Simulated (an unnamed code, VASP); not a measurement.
**Eu: VASP beside the unnamed code**

POSCAR

```
Eu
1.0
   -2.2004638489      2.2004638489      2.2004638489
    2.2004638489     -2.2004638489      2.2004638489
    2.2004638489      2.2004638489     -2.2004638489
Eu
1
Direct
    0.0000000000      0.0000000000      0.0000000000
```

The input INCAR.step1:

```
PREC = Accurate
ENCUT = 520
ISMEAR = 0
SIGMA = 0.05
LREAL = F
LASPH = T
NELM = 150
ISPIN = 2
MAGMOM = 8
LMAXMIX = 6
NBANDS = 18
GGA = PE
ALGO = Normal
EDIFF = 1E-4
LWAVE = T
LCHARG = F
```

INCAR.step2

```
PREC = Accurate
ENCUT = 520
EDIFF = 1E-7
ISMEAR = 0
SIGMA = 0.05
LREAL = F
LASPH = T
NELM = 150
ALGO = Normal
ISIF = 2
LWAVE = F
LCHARG = F
ISPIN = 2
MAGMOM = 8
LORBIT = 11
LMAXMIX = 6
METAGGA = R2SCAN
LMIXTAU = T
NBANDS = 18
ISTART = 1
```

The input KPOINTS:

```
Automatic mesh
0
Gamma
  14 14 14
```

Input for the unnamed code:

```yaml
crystal:
  lattice:
    - [-2.2004638489, 2.2004638489, 2.2004638489]
    - [2.2004638489, -2.2004638489, 2.2004638489]
    - [2.2004638489, 2.2004638489, -2.2004638489]
  atoms:
    - { symbol: Eu, position: [0.0, 0.0, 0.0], spin: 8.0 }
basis:
  ecutwfc: 500
  ecutrho_ratio: 4
kpoints:
  mp_grid: { grid: [14, 14, 14] }
hamiltonian:
  xc: r2scan
scf:
  occupations: { method: gaussian, width: 0.05 }
output:
  forces: true
  stress: true
  eigenvalues: true
  populations: true
magnetization:
  spin_polarized: true
```

Alike in both runs: task single point; functional r2SCAN; k mesh 14 × 14 × 14; occupations gaussian, width 0.05 eV; collinear spin.

|  | VASP | unnamed code |
| --- | --- | --- |
| version | VASP 6.6.1 | unnamed code |
| potentials or method | VASP PAW PBE potentials, release 64 (Eu) | scalar-relativistic, plane waves, PAW |
| plane-wave cutoff (eV) | 520 | 500 |
| valence electrons in the cell | 17 | 17 |

VASP gave:

| Property | Result |
| --- | --- |
| gap on the k mesh at the Fermi level (eV) | none |
| pressure (GPa) | 0.2 |
| net moment per atom (μB) | 7.78 |
| size of the moment on the site where the two differ most (μB) | 6.71 |

Estimate the unnamed code's values.

gap on the k mesh at the Fermi level (eV): none; pressure (GPa): 0.6; net moment per atom (μB): 7.79; size of the moment on the site where the two differ most (μB): 7.27.

VASP's potentials were made for PBE, not for r2SCAN. Site moments also hang on the region over which each program counts them. A gap of «none» marks a metal or a gap that the smearing closes. The unnamed code's warnings: given moment on shells, stability check not made.

Spin-orbit coupling is off throughout.

Cost of the runs:

- unnamed code: 56 s of wall time on 2 threads of an Intel Xeon at 2.5 GHz (Skylake/Cascade Lake), started by `dft run input.yaml --threads 2 --pin off --max-ram 5120MiB --backend cpu --events-out ev --progress --plain --runs-dir out`.

Each time is that of a single run on a host shared with other jobs, which can slow it. A run may also have computed things that aren't shown. The unnamed code was a development build. These times show the scale of the cost.
